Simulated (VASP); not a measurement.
Here is a VASP 6.6.1 calculation.

File INCAR:

```
SYSTEM = OsClF
PREC = Accurate
ENCUT = 700
EDIFF = 1E-7
ISMEAR = -1
SIGMA = 0.02
LREAL = .False.
LASPH = .True.
NELM = 120
ALGO = Normal
ISIF = 3
LWAVE = .False.
LCHARG = .False.
LDIPOL = .True.
IDIPOL = 3
DIPOL = 0.5 0.5 0.500
GGA = PE
IBRION = 2
NSW = 80
EDIFFG = -0.005
GGA_COMPAT = .False.
NELMIN = 4
NELMDL = -8
LATTICE_CONSTRAINTS = .TRUE. .TRUE. .FALSE.
```

File KPOINTS:

```
Automatic mesh
0
Gamma
  12 12 1
  0 0 0
```

Contents of POSCAR:

```
OsClF
1.0
    2.8695891300      0.0000000000      0.0000000000
   -1.4347945650      2.4851370850      0.0000000000
    0.0000000000      0.0000000000     18.0000000000
Os F Cl
1 1 1
Direct
    0.3333333333      0.6666666667      0.5000000000
    0.6666666667      0.3333333333      0.5778278767
    0.6666666667      0.3333333333      0.4221721233
```

Potentials or basis: VASP PAW PBE potentials, release 64 (Os, F, Cl).

Run with:

```bash
$ cat potpaw_PBE.64/Os/POTCAR potpaw_PBE.64/F/POTCAR potpaw_PBE.64/Cl/POTCAR > POTCAR
$ mpirun -np 1 vasp_std > vasp.out
```

(1) What does it give for the band gap on the k mesh?

(2) Estimate the space group after relaxing (to 0.1 Å).

## Answers

(1) 0.38 eV (least direct gap 0.48 eV).

(2) P3m1 (No. 156).

Caveat: the relaxation moved the vacuum too, so the length across it says nothing of the material; spin-orbit coupling is left out, which moves the levels of the heavy elements.

Time and hardware: the PBE cell relaxation behind this (3 atoms in its input) took 41 min of wall time on one MPI rank of Intel Xeon Platinum 8259CL (Skylake/Cascade Lake). The host was shared with other jobs.
